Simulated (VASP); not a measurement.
# InSe in VASP: single point with PBEsol

Aim: the single point of InSe with PBEsol.

Program: VASP 6.6.1. These are calculated values, not measurements. Logs are shortened: lines on timing, memory, paths and dates and some standing lists are left out, and cuts for length are marked.

### 1 The cell of the first run

The cell holds a sheet with vacuum, 4 atoms: a = 3.966 Å, b = 3.966 Å, c = 21.348 Å, α = 90.00°, β = 90.00°, γ = 120.00°.

### 2 Single point, PBEsol

Input file INCAR:

```
PREC = Accurate
ENCUT = 400
EDIFF = 1E-6
ISMEAR = 0
SIGMA = 0.03
LREAL = False
LASPH = True
NELM = 120
ALGO = Normal
ISIF = 2
LWAVE = False
LCHARG = True
LDIPOL = True
IDIPOL = 3
DIPOL = 0.5 0.5 0.500
GGA = PS
LELF = True
LVHAR = True
LVACPOTAV = True
NBANDS = 27
GGA_COMPAT = False
NELMDL = -8
```

Input file KPOINTS:

```
Automatic mesh
0
Gamma
  12 12 1
```

Input file POSCAR:

```
InSe
1.0
    3.9664110420      0.0000000000      0.0000000000
   -1.9832055210      3.4350127243      0.0000000000
    0.0000000000      0.0000000000     21.3478525893
Se In
2 2
Direct
    0.6666666667      0.3333333333      0.3747449523
    0.6666666667      0.3333333333      0.6252550477
    0.3333333333      0.6666666667      0.4353544156
    0.3333333333      0.6666666667      0.5646455844
```

Potentials or basis: VASP PAW PBE potentials, release 64 (Se, In_d).

Launch:

```
$ cat potpaw_PBE.64/Se/POTCAR potpaw_PBE.64/In_d/POTCAR > POTCAR
$ mpirun -np 1 vasp_std > vasp.out
```

OUTCAR:

```text
PREC = Accurate
   ENCUT = 400
   EDIFF = 1E-6
   ISMEAR = 0
   LREAL = False
   LASPH = True
   NELM = 120
   ISIF = 2
   GGA = PS
   NELMDL = -8

 ion  position               nearest neighbor table
   1  0.667  0.333  0.375-   3 2.63   3 2.63   3 2.63
   2  0.667  0.333  0.625-   4 2.63   4 2.63   4 2.63
   3  0.333  0.667  0.435-   1 2.63   1 2.63   1 2.63   4 2.76
   4  0.333  0.667  0.565-   2 2.63   2 2.63   2 2.63   3 2.76

  LATTYP: Found a hexagonal cell.
 ALAT       =     3.9664110420
 C/A-ratio  =     5.3821584206

  Lattice vectors:

 A1 = (   3.9664110420,   0.0000000000,   0.0000000000)
 A2 = (  -1.9832055210,   3.4350127243,   0.0000000000)
 A3 = (   0.0000000000,   0.0000000000,  21.3478525893)

Analysis of symmetry for initial positions (statically):
=====================================================================
 Subroutine PRICEL returns:
 Original cell was already a primitive cell.

 Routine SETGRP: Setting up the symmetry group for a
 hexagonal supercell.

 Subroutine GETGRP returns: Found 12 space group operations
 (whereof 12 operations were pure point group operations)
 out of a pool of 24 trial point group operations.

The static configuration has the point symmetry D_3h.

Analysis of symmetry for dynamics (positions and initial velocities):
=====================================================================
 Subroutine PRICEL returns:
 Original cell was already a primitive cell.

 Routine SETGRP: Setting up the symmetry group for a
 hexagonal supercell.

 Subroutine GETGRP returns: Found 12 space group operations
 (whereof 12 operations were pure point group operations)
 out of a pool of 24 trial point group operations.

The dynamic configuration has the point symmetry D_3h.

 Subroutine INISYM returns: Found 12 space group operations
 (whereof 12 operations are pure point group operations),
 and found     1 'primitive' translations

----------------------------------------------------------------------------------------

                                     Primitive cell

  volume of cell :     290.8575

  direct lattice vectors                    reciprocal lattice vectors
     3.966411042  0.000000000  0.000000000     0.252117088  0.145559868  0.000000000
    -1.983205521  3.435012724  0.000000000     0.000000000  0.291119737  0.000000000
     0.000000000  0.000000000 21.347852589     0.000000000  0.000000000  0.046843119

  length of vectors
[... 77 lines left out ...]
   LASPH  =      T    aspherical Exc in radial PAW
   ENCUT  =  400.0 eV  29.40 Ry    5.42 a.u.   6.47  6.47 34.81*2*pi/ulx,y,z
   NELM   =    120;   NELMIN=  2; NELMDL= -8     # of ELM steps
   EDIFF  = 0.1E-05   stopping-criterion for ELM
   LREAL  =      F    real-space projection
[... 7 lines left out ...]
   TEBEG  =    0.0;   TEEND  =   0.0 temperature during run
   PSTRESS=    0.0 pullay stress
   NELECT =      38.0000    total number of electrons
   NUPDOWN=      -1.0000    fix difference up-down
   EMIN   =  10.00;   EMAX   =-10.00  energy-range for DOS
   EFERMI =   0.00;   METHOD = LEGACY
   ISMEAR =     0;   SIGMA  =   0.03  broadening in eV -4-tet -1-fermi 0-gaus
   EFERMI_NEDOS =   21; number of points for ismear=-14 and -15
   IALGO  =     38    algorithm
   IMIX   =      4    mixing-type and parameters
     AMIX     =   0.40;   BMIX     =  1.00
     AMIX_MAG =   1.60;   BMIX_MAG =  1.00
  volume/ion in A,a.u.               =      72.71       490.70
  Fermi-wavevector in a.u.,A,eV,Ry     =   0.830697  1.569790  9.388801  0.690057
  Thomas-Fermi vector in A             =   1.943458
   LORBIT       =      0    0 simple, 1 ext, 2 COOP (PROOUT), +10 PAW based schemes
   GGA     = PS    functional components
   LHFCALC =     F    Hartree Fock is set to
   AEXX    =    0.0000 exact exchange contribution
   IVDW    =     0    specifies the selected vdW correction
   LEPSILON=     F    determine dielectric tensor
   LRPA    =     F    only Hartree local field effects (RPA)
 non-spin polarized calculation
 Gauss-broadening in eV      SIGMA  =   0.03
  energy-cutoff  :      400.00
  volume of cell :      290.86
 maximum number of plane-waves:      5337
 NGX is ok and might be reduce to    28

 dipolmoment           0.000000      0.000000      0.000000 electrons x Angstroem

 number of electron      38.0000014 magnetization

 dipolmoment           0.000000      0.000000     -0.000000 electrons x Angstroem

 Free energy of the ion-electron system (eV)
  ---------------------------------------------------
  ext. energy  EPLUGINS =         0.00000000
  ---------------------------------------------------
  free energy    TOTEN  =       -15.55266211 eV

  energy without entropy =      -15.55266211  energy(sigma->0) =      -15.55266211

 E-fermi :  -2.1590     XC(G=0):  -4.0406

 val. band max:       -2.3466935696   @ k =   0.1667   0.0000   0.0000
 cond. band min:      -0.5841188556   @ k =   0.0000   0.0000   0.0000
 fundamental gap:      1.7625747140
 Fermi energy:        -2.1589668454

 k-point     1 :       0.0000    0.0000    0.0000
  band No.  band energies     occupation
      1     -16.2941      2.00000
      2     -16.0889      2.00000
      3     -16.0889      2.00000
      4     -15.9956      2.00000
      5     -15.9956      2.00000
      6     -15.9863      2.00000
[... 559 lines left out ...]
     26       5.4587      0.00000
     27       5.7933      0.00000

------------------------ aborting loop because EDIFF is reached ----------------------------------------

  FORCE on cell =-STRESS in cart. coord.  units (eV):
  Direction    XX          YY          ZZ          XY          YZ          ZX
  --------------------------------------------------------------------------------------
  -------------------------------------------------------------------------------------
  Total        0.5650213      0.5650213      0.2893594      0.0000000      0.0000000     -0.0000000
  in kB        3.1123982      3.1123982      1.5939250      0.0000000      0.0000000     -0.0000000
  external PRESSURE =       2.6062405 kB  Pullay stress =       0.0000000 kB

 VOLUME and BASIS-vectors are now :
 -----------------------------------------------------------------------------
  energy-cutoff  :      400.00
  volume of cell :      290.86
      direct lattice vectors                 reciprocal lattice vectors
     3.966411042  0.000000000  0.000000000     0.252117088  0.145559868  0.000000000
    -1.983205521  3.435012724  0.000000000     0.000000000  0.291119737  0.000000000
     0.000000000  0.000000000 21.347852589     0.000000000  0.000000000  0.046843119

 POSITION                                       TOTAL-FORCE (eV/Angst)
 -----------------------------------------------------------------------------------
      1.98321      1.14500      8.00000        -0.000000     -0.000000     -0.062685
      1.98321      1.14500     13.34785        -0.000000     -0.000000      0.062685
     -0.00000      2.29001      9.29388        -0.000000      0.000000     -0.000428
     -0.00000      2.29001     12.05397         0.000000      0.000000      0.000428
 -----------------------------------------------------------------------------------
    total drift:                                0.000001     -0.000001     -0.000000

  FREE ENERGIE OF THE ION-ELECTRON SYSTEM (eV)
  ---------------------------------------------------
  free  energy   TOTEN  =       -15.5526621149 eV

  energy  without entropy=      -15.5526621149  energy(sigma->0) =      -15.55266211

 vacuum level on the upper side and lower side of the slab         3.689         3.689
```

Wall time 2.9 min (1 thread of Intel Xeon 8481C, shared host); peak memory 0.37 GiB.

Results:

```yaml
Free_energy: -15.5527 eV
Largest_force: 0.063 eV/Å
Band_gap_on_the_k_mesh: 1.76 eV (least direct gap 1.84 eV)
```

Forces in eV/Å, atoms in the order of the input:
```
Se   0.000  0.000 -0.063
Se   0.000  0.000  0.063
In   0.000  0.000  0.000
In   0.000  0.000  0.000
```

Caveat: the PAW data sets were made with another functional, which shifts forces and pressure a little; spin-orbit coupling is left out, which moves the levels of the heavy elements.
